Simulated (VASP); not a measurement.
Zn24H2SO24: single point with RPBE

System: Zn24H2SO24, a slab with vacuum.

```
Zn O S H
1.0
     9.75000    0.00000    0.00000
     0.00000   10.41400    0.00000
     0.00000    0.00000   19.25278
Zn O S H
24 24 1 2
Direct
  0.16667 0.00000 0.12985
  0.00000 0.25000 0.17858
  0.99850 0.99470 0.28478
  0.16581 0.27049 0.30907
  0.16667 0.50000 0.12985
  0.00000 0.75000 0.17858
  0.99640 0.50732 0.28278
  0.16433 0.76234 0.31199
  0.50000 0.00000 0.12985
  0.33333 0.25000 0.17858
  0.32497 0.00086 0.27782
  0.50114 0.27566 0.30893
  0.50000 0.50000 0.12985
  0.33333 0.75000 0.17858
  0.33381 0.50827 0.28118
  0.51100 0.73744 0.33473
  0.83333 0.00000 0.12985
  0.66667 0.25000 0.17858
  0.67729 0.99761 0.27721
  0.83345 0.26549 0.31006
  0.83333 0.50000 0.12985
  0.66667 0.75000 0.17858
  0.67033 0.50818 0.27905
  0.82015 0.75697 0.33431
  0.16667 0.18850 0.12985
  0.00000 0.43850 0.17858
  0.00085 0.18628 0.28033
  0.16667 0.44743 0.32265
  0.16667 0.68850 0.12985
  0.00000 0.93850 0.17858
  0.99036 0.69615 0.28451
  0.16857 0.94143 0.32686
  0.50000 0.18850 0.12985
  0.33333 0.43850 0.17858
  0.33552 0.18905 0.28167
  0.50200 0.45103 0.32461
  0.50000 0.68850 0.12985
  0.33333 0.93850 0.17858
  0.34133 0.69867 0.28433
  0.49969 0.93925 0.32537
  0.83333 0.18850 0.12985
  0.66667 0.43850 0.17858
  0.66393 0.18642 0.28104
  0.83140 0.44180 0.32518
  0.83333 0.68850 0.12985
  0.66667 0.93850 0.17858
  0.66662 0.69436 0.27398
  0.83209 0.94144 0.32717
  0.66155 0.71837 0.43085
  0.50173 0.97353 0.37226
  0.66130 0.58862 0.42559
```

```yaml
Program: VASP 6.6.1
Task: single point
Functional: RPBE
Potentials_or_basis: VASP PAW PBE potentials, release 64 (Zn, O, S, H)
Cutoff: 520 eV
k_mesh: 1 × 1 × 1
Occupations: gaussian, width 0.03 eV
Spin: no spin polarisation
```

```yaml
Largest_force: 1.333 eV/Å
Band_gap_on_the_k_mesh: 0.89 eV
```

Forces in eV/Å, atoms in the order of the input:
```
Zn  -0.225  0.957  0.822
Zn  -0.022 -0.736 -0.855
Zn   0.008  0.006  0.018
Zn   0.004 -0.081  0.267
Zn  -0.057  0.883  0.877
Zn  -0.339 -0.794 -0.503
Zn   0.006 -0.016  0.015
Zn   0.000 -0.098  0.258
Zn   0.071  0.963  0.754
Zn  -0.011 -0.691 -0.930
Zn   0.032 -0.003  0.030
Zn  -0.005 -0.073  0.253
Zn   0.034  1.074  0.789
Zn   0.276 -0.943 -0.626
Zn  -0.005 -0.011  0.009
Zn  -0.044 -0.034  0.310
Zn   0.154  0.898  0.813
Zn   0.033 -0.693 -0.929
Zn  -0.038  0.002  0.031
Zn   0.005 -0.084  0.263
Zn   0.024  1.080  0.776
Zn   0.049 -0.804 -0.990
Zn   0.003 -0.036  0.008
Zn   0.045 -0.096  0.291
O    0.089 -0.414 -0.010
O    0.017  0.210 -0.573
O    0.006 -0.074  0.033
O    0.001  0.134  0.339
O    0.056 -0.345  0.123
O    0.074  0.256 -0.628
O   -0.066  0.018  0.005
O    0.007  0.116  0.383
O   -0.036 -0.440 -0.010
O    0.005  0.203 -0.575
O    0.015 -0.056  0.062
O   -0.002  0.131  0.325
O   -0.243 -0.420 -0.206
O    0.105  0.229 -0.606
O    0.027  0.031 -0.005
O   -0.010  0.036  0.169
O   -0.052 -0.402 -0.005
O   -0.024  0.011 -0.741
O   -0.025 -0.061  0.054
O    0.003  0.099  0.336
O    0.185 -0.466 -0.226
O   -0.176  0.371 -0.853
O    0.025  0.046 -0.019
O    0.016  0.103  0.323
S    0.007 -0.121  0.380
H   -0.004  0.038  0.108
H    0.002  0.099  0.066
```

Levels at points of the mesh, in eV from the valence-band top:
| k point | band 216 | band 217 | band 218 | band 219 | band 220 | band 221 | band 222 | band 223 | band 224 | band 225 |
| --- | --- | --- | --- | --- | --- | --- | --- | --- | --- | --- |
| (0.00, 0.00, 0.00) | -0.40 | -0.39 | -0.31 | -0.20 | 0.00 | 0.89 | 2.32 | 2.40 | 2.74 | 2.76 |

Run time: 28 min on 1 thread of Intel(R) Xeon(R) Platinum 8259CL CPU @ 2.50GHz (Skylake/Cascade Lake), on a shared host, peak memory 1.8 GiB.

Caveat: the k points lie up to 0.64 Å⁻¹ apart; there is no dipole correction, which matters where the two faces differ; the PAW data sets were made with another functional, which shifts forces and pressure a little.
